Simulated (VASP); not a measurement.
# Ni (Im-3m) in VASP: a series of runs, part 2 of 2

VASP 6.6.1. The steps go on from the part before.

### Step 3. Single point, PBE

This run uses another cell than the first one, of 10.92 Å³/atom, 1.111 times its volume.

Contents of INCAR:

```
SYSTEM = Ni
PREC = Accurate
ENCUT = 520
EDIFF = 1E-7
ISMEAR = -1
SIGMA = 0.1
LREAL = .False.
LASPH = .True.
NELM = 80
ALGO = Normal
ISIF = 2
LWAVE = .False.
LCHARG = .False.
GGA = PE
NBANDS = 11
```

Contents of KPOINTS:

```
regular mesh
0
Gamma
  21 21 21
  0 0 0
```

Contents of POSCAR:

```
Ni
1.0
   -1.3977621757      1.3977621757      1.3977621757
    1.3977621757     -1.3977621757      1.3977621757
    1.3977621757      1.3977621757     -1.3977621757
Ni
1
Direct
    0.0000000000      0.0000000000      0.0000000000
```

Potentials or basis: VASP PAW PBE potentials, release 64 (Ni).

Run with:

```
cat potpaw_PBE.64/Ni/POTCAR > POTCAR
mpirun -np 1 vasp_std > vasp.out
```

It took 16 s on 1 thread of Intel Xeon 6975P-C (Granite Rapids), shared host; peak memory 0.14 GiB.

Results (log left out):

```
Free energy            : -5.3943 eV
Pressure               : 0.0 GPa
Band gap on the k mesh : zero (band 5 reaches 9.49 eV, above the bottom of band 6 at 8.50 eV)
```

Levels at points of the mesh, in eV from the Fermi level:
```csv
k point,band 1,band 2,band 3,band 4,band 5,band 6,band 7,band 8,band 9,band 10
"(0.00, 0.00, 0.00)",-8.81,-1.89,-1.89,-1.89,-0.57,-0.57,26.43,26.43,26.43,31.31
```

Caveat: the run has no spin polarisation. Spin polarisation is off, so any magnetic state and its effect on volume and gap are missing.

### Step 4. Relaxation of cell and atoms, PBE

This run uses another cell than the first one, of 10.90 Å³/atom, 1.109 times its volume.

Contents of INCAR:

```
SYSTEM = Ni
ALGO = Normal ; EDIFF = 1E-7
EDIFFG = -0.005 ; ENCUT = 600
GGA = PE ; IBRION = 2
ISIF = 3 ; ISMEAR = -1
LASPH = .True. ; LCHARG = .False.
LREAL = .False. ; LWAVE = .False.
NELM = 60 ; NSW = 60
PREC = Accurate ; SIGMA = 0.1
```

Contents of KPOINTS:

```
k-points
0
Gamma
  21 21 21
  0 0 0
```

Contents of POSCAR:

```
Ni
1.0
   -1.3966757866      1.3966757866      1.3966757866
    1.3966757866     -1.3966757866      1.3966757866
    1.3966757866      1.3966757866     -1.3966757866
Ni
1
Direct
    0.0000000000      0.0000000000      0.0000000000
```

Potentials or basis: VASP PAW PBE potentials, release 64 (Ni).

Run with:

```
cat potpaw_PBE.64/Ni/POTCAR > POTCAR
mpirun -np 1 vasp_std > vasp.out
```

OUTCAR:

```text
SYSTEM = Ni
   EDIFF = 1E-7
   EDIFFG = -0.005
   ENCUT = 600
   GGA = PE
   IBRION = 2
   ISIF = 3
   ISMEAR = -1
   LASPH = .True.
   LREAL = .False.
   NELM = 60
   NSW = 60
   PREC = Accurate

 ion  position               nearest neighbor table
   1  0.000  0.000  0.000-

  LATTYP: Found a body centered cubic cell.
 ALAT       =     2.7933515732

  Lattice vectors:

 A1 = (  -1.3966757866,   1.3966757866,   1.3966757866)
 A2 = (   1.3966757866,  -1.3966757866,   1.3966757866)
 A3 = (   1.3966757866,   1.3966757866,  -1.3966757866)

Analysis of symmetry for initial positions (statically):
=====================================================================
 Subroutine PRICEL returns:
 Original cell was already a primitive cell.

 Routine SETGRP: Setting up the symmetry group for a
 body centered cubic supercell.

 Subroutine GETGRP returns: Found 48 space group operations
 (whereof 48 operations were pure point group operations)
 out of a pool of 48 trial point group operations.

The static configuration has the point symmetry O_h .

Analysis of symmetry for dynamics (positions and initial velocities):
[... 167 lines left out ...]
  Total        0.0223155      0.0223155      0.0223155      0.0000000      0.0000000      0.0000000
  in kB        3.2807278      3.2807278      3.2807278      0.0000000      0.0000000      0.0000000
  external PRESSURE =       3.2807278 kB  Pullay stress =       0.0000000 kB
[... 57 lines left out ...]
--------------------------------------- Ionic step        3  -------------------------------------------

 number of electron       9.9999993 magnetization

 Free energy of the ion-electron system (eV)
  ---------------------------------------------------
  ext. energy  EPLUGINS =         0.00000000
  ---------------------------------------------------
  free energy    TOTEN  =        -5.39393388 eV

  energy without entropy =       -5.32473977  energy(sigma->0) =       -5.35933683

 E-fermi :   9.1430     XC(G=0): -13.2321

 val. band max:        9.1427153616   @ k =  -0.3810   0.3810   0.0952
 cond. band min:       9.1432404247   @ k =   0.3333   0.0476   0.0000
 fundamental gap:      0.0005250631
 Fermi energy:         9.1430048524

 k-point     1 :       0.0000    0.0000    0.0000
  band No.  band energies     occupation
      1       0.3320      2.00000
      2       7.2515      2.00000
      3       7.2515      2.00000
      4       7.2515      2.00000
      5       8.5698      1.99354
      6       8.5698      1.99354
      7      35.5780      0.00000
      8      35.5780      0.00000
      9      35.5780      0.00000
[... 265 lines left out ...]
 k-point    24 :       0.1905    0.0952    0.0000
  band No.  band energies     occupation
      1       2.7475      2.00000
      2       6.8123      2.00000
      3       6.9807      2.00000
      4       8.2963      1.99958
      5       8.3963      1.99886
      6       8.6818      1.98032
      7      25.6967      0.00000
      8      28.8574      0.00000
      9      32.2732      0.00000

 [... further k-points ...]
[... 5 lines left out ...]
  --------------------------------------------------------------------------------------
  -------------------------------------------------------------------------------------
  Total        0.0016150      0.0016150      0.0016150      0.0000000      0.0000000      0.0000000
  in kB        0.2370617      0.2370617      0.2370617      0.0000000      0.0000000      0.0000000
  external PRESSURE =       0.2370617 kB  Pullay stress =       0.0000000 kB
[... 16 lines left out ...]
  FREE ENERGIE OF THE ION-ELECTRON SYSTEM (eV)
  ---------------------------------------------------
  free  energy   TOTEN  =        -5.3939338777 eV

  energy  without entropy=       -5.3247397731  energy(sigma->0) =       -5.35933683

 reached required accuracy - stopping structural energy minimisation
```

CONTCAR:

```text
Ni
   1.00000000000000
    -1.3973999115851423    1.3973999115851423    1.3973999115851423
     1.3973999115851423   -1.3973999115851423    1.3973999115851423
     1.3973999115851423    1.3973999115851423   -1.3973999115851423
  Ni
     1
Direct
     0.0000000000000000    0.0000000000000000    0.0000000000000000

  0.00000000E+00  0.00000000E+00  0.00000000E+00
```

Wall time 31 s (1 thread of Intel Xeon 6975P-C (Granite Rapids), shared host); peak memory 0.15 GiB.

What came out:

```
Free energy                            : -5.3939 eV
Relaxed volume                         : 10.91 Å³/atom
Relaxed cell                           : a = 2.420 Å, b = 2.420 Å, c = 2.420 Å, α = 109.47°, β = 109.47°, γ = 109.47°
Space group after relaxing (to 0.05 Å) : Im-3m (No. 229)
Energy gained by relaxing              : 0.0 meV/atom
Ionic steps                            : 3
Pressure after relaxing                : 0.0 GPa
Band gap on the k mesh                 : zero (band 5 reaches 9.50 eV, above the bottom of band 6 at 8.51 eV)
```

Final structure:
```yaml
crystal:
  lattice:
    - [-1.39740, 1.39740, 1.39740]
    - [1.39740, -1.39740, 1.39740]
    - [1.39740, 1.39740, -1.39740]
  atoms:
    - { symbol: Ni, position: [0.00000, 0.00000, 0.00000] }
```

Caveat: the run has no spin polarisation.

### Step 5. Summary

| task | cell | cutoff (eV) | gap on the mesh (eV) | pressure (GPa) |
| --- | --- | --- | --- | --- |
| single point | a = 2.337 Å, angles 109.5°, 1 atom | 520 | none | 26.3 |
| single point | a = 2.421 Å, angles 109.5°, 1 atom | 520 | none | 0.0 |
| relaxation of cell and atoms | relaxed from a = 2.419 Å, angles 109.5°, 1 atom | 600 | none | 0.0 |

Alike in all rows: level PBE; potentials or basis VASP PAW PBE potentials, release 64 (Ni); no spin polarisation; k mesh 21 × 21 × 21; smearing fermi-dirac 0.1 eV.

Caveats: the run has no spin polarisation.

Total energies depend on the potentials used, so only differences within one code and one set of settings carry meaning.
